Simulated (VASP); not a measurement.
Set up this calculation in VASP 6.6.1, as the native input.

```yaml
Task: single point
Functional: PBE
Potentials_or_basis: VASP PAW PBE potentials, release 64 (C)
Cutoff: 520 eV
k_mesh: 15 × 15 × 1
Occupations: gaussian, width 0.05 eV
Spin: no spin polarisation
Dipole_correction: yes
Further_INCAR_settings: ALGO = Normal; EDIFF = 1e-06; NBANDS = 11; NELMDL = -8
```

The structure of C lies in POSCAR:

```
C
1.0
    2.4672912618      0.0000000000      0.0000000000
   -1.2336456309      2.1367369112      0.0000000000
    0.0000000000      0.0000000000     23.8000000000
C
2
Direct
    0.0000000000      0.0000000000      0.4201680672
    0.6666666667      0.3333333333      0.4201680672
```

The input as run:

INCAR

```
PREC = Accurate
ENCUT = 520
EDIFF = 1E-6
ISMEAR = 0
SIGMA = 0.05
LREAL = False
LASPH = True
NELM = 120
ALGO = Normal
ISIF = 2
LWAVE = False
LCHARG = False
LDIPOL = True
IDIPOL = 3
DIPOL = 0.5 0.5 0.420
GGA = PE
NBANDS = 11
GGA_COMPAT = False
NELMDL = -8
```

KPOINTS

```
regular mesh
0
Gamma
  15 15 1
```

Potentials or basis: VASP PAW PBE potentials, release 64 (C).

The run is started by

```bash
$ cat potpaw_PBE.64/C/POTCAR > POTCAR
$ mpirun -np 1 vasp_std > vasp.out
```

Results of the run:

```
Band gap on the k mesh : zero (filled and empty bands touch)
```

Wall time 56 s on 1 thread of Intel(R) Xeon(R) Processor (Emerald Rapids) (shared host), peak memory 0.22 GiB.
